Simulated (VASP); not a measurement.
Runs of VASP 6.6.1 on SrTiO3. The structure is that of space group Pmmm (No. 47), or close to it. The cells are those of the table. 

```tsv
cell	gap on the mesh (eV)	pressure (GPa)
a = 4.134, b = 3.648, c = 3.891 Å, 5 atoms	1.61	4.9
a = 4.232, b = 3.551, c = 3.891 Å, 5 atoms	(b)	9.1
a = 3.697, b = 4.086, c = 3.891 Å, 5 atoms	1.64	3.4
a = 4.183, b = 3.599, c = 3.891 Å, 5 atoms	1.59	6.8
a = 3.502, b = 4.280, c = 3.891 Å, 5 atoms	(a)	11.7
```

Alike in all rows: task single point; level PBEsol; potentials or basis VASP PAW PBE potentials, release 64 (Sr_sv, Ti_sv, O); no spin polarisation; k mesh 8 × 8 × 8; cutoff (eV) 520; smearing gaussian 0.05 eV.

Question: Estimate the missing entries.

Answer: (a) 1.56; (b) 1.57.

Caveats: the PAW data sets were made with another functional, which shifts forces and pressure a little; the stress differs along the axes, from -10 to 23 GPa (at least some runs); the stress differs along the axes, from -13 to 38 GPa (at least some runs); the stress differs along the axes, from -9 to 18 GPa (at least some runs); the stress differs along the axes, from -12 to 30 GPa (at least some runs); the stress differs along the axes, from -14 to 46 GPa (at least some runs).

A k mesh can miss the band edges, and the runs leave out spin-orbit coupling on Sr.

Cost: 5 timed runs behind this (PBEsol single point; inputs of 5 atoms) took 3.8 to 5.2 min of wall time each (median 4.4 min), on one MPI rank of virtual AMD Turin. Launch command: `mpirun -np 1 vasp_std > vasp.out`. The hosts were shared, so the times are rough.
